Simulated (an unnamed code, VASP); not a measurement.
Na3CSO4: VASP beside the unnamed code

INCAR

```
ALGO = Normal
EDIFF = 1E-6
ENCUT = 600
GGA = PE
GGA_COMPAT = False
ISIF = 2
ISMEAR = -1
LASPH = True
LCHARG = False
LREAL = False
LWAVE = False
NBANDS = 38
NELM = 120
PREC = Accurate
SIGMA = 0.1
```

Contents of KPOINTS:

```
k-points
0
Gamma
  7 7 7
```

Contents of POSCAR:

```
Na3CSO4
1.0
    4.8766600000      0.0000000000      0.0000000000
   -0.1531830000      4.8742540000      0.0000000000
   -0.1531830000     -0.1580740000      4.8716880000
Na S O C
3 1 4 1
Direct
    0.5000000000      0.5000000000      0.0000000000
    0.0000000000      0.5000000000      0.5000000000
    0.5000000000      0.0000000000      0.5000000000
    0.4960000000      0.4960000000      0.4960000000
    0.3150000000      0.3150000000      0.3150000000
    0.6710000000      0.6710000000      0.3250000000
    0.3250000000      0.6710000000      0.6710000000
    0.6710000000      0.3250000000      0.6710000000
    0.0000000000      0.0000000000      0.0000000000
```

Input for the unnamed code:

```yaml
crystal:
  lattice:
    - [4.87666, 0.0, 0.0]
    - [-0.153183, 4.874254, 0.0]
    - [-0.153183, -0.158074, 4.871688]
  atoms:
    - { symbol: Na, position: [0.5, 0.5, 0.0] }
    - { symbol: Na, position: [0.0, 0.5, 0.5] }
    - { symbol: Na, position: [0.5, 0.0, 0.5] }
    - { symbol: S, position: [0.496, 0.496, 0.496] }
    - { symbol: O, position: [0.315, 0.315, 0.315] }
    - { symbol: O, position: [0.671, 0.671, 0.325] }
    - { symbol: O, position: [0.325, 0.671, 0.671] }
    - { symbol: O, position: [0.671, 0.325, 0.671] }
    - { symbol: C, position: [0.0, 0.0, 0.0] }
  symmetry: { tolerance: 0.0003 }
kpoints:
  mp_grid: { grid: [7, 7, 7], shift: [0, 0, 0] }
  band_path:
    path:
      - [0.0, 0.0, 0.0]
      - [0.5, 0.0, 0.0]
      - [0.5, -0.5, 0.5]
      - [0.46954508, -0.53045492, 0.46954508]
      - [0.46954508, 0.46954508, 0.46954508]
      - [0.0, 0.0, 0.0]
      - [0.5, -0.5, 0.0]
    npoints: 10
magnetization:
  spin_polarized: false
scf:
  occupations: { method: fermi_dirac }
  lower_state_search: "off"
  max_iter: 200
hamiltonian:
  pseudopotentials: { kind: paw }
  xc: pbe
basis:
  ecutwfc: 420
  fft_grid_basis: typed
output:
  forces: true
  stress: true
  eigenvalues: true
  populations: true
  elf: true
  write_potential: true
  volumetric_format: npy
  dos:
    e_range: [-12, 8]
    de: 0.05
    projected: { site_lists: { C: [C], Na: [Na], O: [O], S: [S] } }
checkpoint:
  read: saved_state
```

Alike in both runs: task single point; functional PBE; k mesh 7 × 7 × 7; no spin polarisation.

|  | VASP | unnamed code |
| --- | --- | --- |
| version | VASP 6.6.1 | unnamed code |
| potentials or method | VASP PAW PBE potentials, release 64 (Na_pv, S, O, C) | PAW plane waves |
| plane-wave cutoff (eV) | 600 | 420 |
| occupations | fermi-dirac, width 0.1 eV | fermi-dirac |
| valence electrons in the cell | 55 | 61 |

The unnamed code gave:

| Quantity | Value |
| --- | --- |
| rms of the force components (eV/Å) | 0.464 |

Problem. Which values does VASP return?

Solution. rms of the force components (eV/Å): 0.477.

Atom by atom the forces differ by 0.077 eV/Å (rms over components). VASP's potentials hold 55 valence electrons a cell and the unnamed code's 61, so a difference there can come from the potentials and not from the codes. The unnamed code's warnings: structure snapped to symmetry.
